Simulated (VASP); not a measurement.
# Ru: single point with r2SCAN

The system is Ru.

```xyz
8
Lattice="4.8121 0.0000 0.0000 0.0000 4.8121 0.0000 0.0000 0.0000 4.8121" Properties=species:S:1:pos:R:3 pbc="T T T"
Ru    4.8121    4.8121    4.8121
Ru    2.4060    2.4060    2.4060
Ru    1.2030    0.0000    2.4060
Ru    3.6091    4.8121    2.4060
Ru    2.4060    1.2030    4.8121
Ru    2.4060    3.6091    0.0000
Ru    0.0000    2.4060    1.2030
Ru    0.0000    2.4060    3.6091
```

* Program: VASP 6.6.1
* Task: single point
* Functional: r2SCAN
* Potentials or basis: VASP PAW PBE potentials, release 64 (Ru_pv)
* Cutoff: 520 eV
* k mesh: 7 × 7 × 7
* Occupations: fermi-dirac, width 0.1 eV
* Spin: no spin polarisation

The pressure is 1.2 GPa and the band gap on the k mesh is zero (bands 56 and 57 overlap by 0.52 eV).

Levels at points of the mesh, in eV from the Fermi level:
| k point | band 54 | band 55 | band 56 | band 57 | band 58 | band 59 |
| --- | --- | --- | --- | --- | --- | --- |
| (0.00, 0.00, 0.00) | -0.66 | -0.66 | -0.26 | -0.26 | 0.30 | 0.30 |

Wall time 6.1 min on 1 thread of Intel(R) Xeon(R) Platinum 8488C (Sapphire Rapids) (shared host), peak memory 0.26 GiB.

Caveat: the PAW data sets were made with another functional, which shifts forces and pressure a little.
